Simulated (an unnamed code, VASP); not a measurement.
**AlAu2: VASP beside the unnamed code**

```
Al Au
1.0
    -1.69889    1.69889    4.09467
     1.69889   -1.69889    4.09467
     1.69889    1.69889   -4.09467
Al Au
1 2
Direct
  0.00000 0.00000 0.00000
  0.66859 0.66859 0.00000
  0.33141 0.33141 0.00000
```

Alike in both runs: task single point; functional LDA; k mesh 16 × 16 × 16; occupations gaussian, width 0.15 eV; no spin polarisation.

```csv
,VASP,unnamed code
version,VASP 6.6.1,unnamed code
potentials or method,"VASP PAW LDA potentials, release 64 (Al, Au_sv_GW)","scalar-relativistic, plane waves, PAW"
plane-wave cutoff (eV),540,420
valence electrons in the cell,41,41
```

The unnamed code gave:

```
gap on the k mesh at the Fermi level (eV)                     : none
pressure (GPa)                                                : 2.3
traceless stress, the component that is largest in VASP (GPa) : -1.09
rms of the force components (eV/Å)                            : 0.387
```

Problem. Estimate VASP's values.

Solution. gap on the k mesh at the Fermi level (eV): none; pressure (GPa): 2.5; traceless stress, the component that is largest in VASP (GPa): -0.87; rms of the force components (eV/Å): 0.389.

LDA's correlation is that of Perdew and Zunger in VASP and of Perdew and Wang (1992) in the unnamed code. Atom by atom the forces differ by 0.002 eV/Å (rms over components). A gap of «none» marks a metal or a gap that the smearing closes.

Spin-orbit coupling is off throughout.

Cost of the runs:

- unnamed code: 10 s of wall time on 2 threads of an Arm Neoverse V1, started by `dft run input.yaml --threads 2 --pin off --max-ram 4096MiB --backend cpu --events-out ev --progress --plain --runs-dir out`.

Each time is that of a single run on a shared host, so it is rough. A run may also have computed things that aren't shown. The unnamed code was a development build.
